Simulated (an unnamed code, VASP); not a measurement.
# One calculation of Si, two programs

```xyz
8
Lattice="4.0352 0.0174 0.0106 -2.0025 3.4806 0.0049 0.0259 0.0287 9.7640" Properties=species:S:1:pos:R:3 pbc="T T T"
Si    0.0161    0.0547    2.4317
Si    0.0327    0.0218    7.3109
Si    0.0342    2.3802    5.4265
Si    1.9871    1.1498    0.5064
Si    2.0504    1.0803    4.4162
Si    0.0783    2.4086    9.2912
Si   -0.0311    2.3430    2.4409
Si    2.0338    1.1706    7.2784
```

Change from the starting cell: cell x1, atoms moved at random (sigma 0.05 Å) and cell strained at random (1.5 %), then relaxed without symmetry.

Alike in both runs: task relaxation of cell and atoms; functional PBE; k mesh 6 × 6 × 2; occupations gaussian, width 0.2 eV; no spin polarisation.

|  | VASP | unnamed code |
| --- | --- | --- |
| version | VASP 6.6.1 | unnamed code |
| potentials or method | VASP PAW PBE potentials, release 64 (Si) | scalar-relativistic, plane waves, PAW |
| plane-wave cutoff (eV) | 600 | 420 |
| valence electrons in the cell | 32 | 32 |

VASP gave:

```
gap on the k mesh at the Fermi level, each at its own relaxed structure (eV)  : none
relaxed volume (Å³/atom)                                                      : 15.99
relaxed length of the cell vector where the two differ most in proportion (Å) : 10.369
```

Q: Estimate the unnamed code's values.

A: gap on the k mesh at the Fermi level, each at its own relaxed structure (eV): none; relaxed volume (Å³/atom): 17.53; relaxed length of the cell vector where the two differ most in proportion (Å): 9.566.

A gap of «none» marks a metal or a gap that the smearing closes. One of these differences is far larger than is usual between the two programs; its cause wasn't traced.

Run times:

- unnamed code: 240 s of wall time on 1 thread of an Arm Neoverse V2, started by `dft run input.yaml --threads 1 --pin off --max-ram 2560MiB --backend cpu --events-out ev --progress --plain --runs-dir out`.

Each time is that of a single run on a host shared with other jobs, which can slow it. The unnamed code's time covers its whole relaxation, of 23 steps. The unnamed code was a development build.
